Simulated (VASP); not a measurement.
Ca, 2 atoms in the cell. The structure is hexagonal, space group P6_3/mmc (No. 194). Conventional cell: a = 3.764 Å, b = 3.764 Å, c = 6.214 Å, α = 90.00°, β = 90.00°, γ = 120.00°. Within 4.9 Å of Ca (site symmetry -6m2) lie 12 Ca at 3.76 to 3.79 Å. This isn't the form of Ca at room conditions, which is fcc.

| Quantity | Value |
| --- | --- |
| Program | VASP 6.6.1 |
| Task | relaxation of cell and atoms |
| Functional | PBE |
| Potentials or basis | VASP PAW PBE potentials, release 64 (Ca_sv) |
| Cutoff | 600 eV |
| k mesh | 12 × 12 × 7 |
| Occupations | fermi-dirac, width 0.08 eV |
| Spin | no spin polarisation |
| Target pressure | 2.2 GPa |
| Dipole correction | no |
| Further INCAR settings | ALGO = Normal; EDIFF = 1e-06; IBRION = 2; EDIFFG = -0.005; NSW = 32; ISIF = 3 |

Potentials or basis: VASP PAW PBE potentials, release 64 (Ca_sv).

Launch:

```sh
$ cat potpaw_PBE.64/Ca_sv/POTCAR > POTCAR
$ mpirun -np 1 vasp_std > vasp.out
```

Hardware: 1 thread of Intel(R) Xeon(R) 6975P-C (Granite Rapids), on a shared host.

Question: Estimate the wall time of this run.

Answer: It took 59 s on 1 thread of Intel(R) Xeon(R) 6975P-C (Granite Rapids) (shared host), peak memory 0.26 GiB. Counts: scf iterations 19, k points 76, ion steps 2.
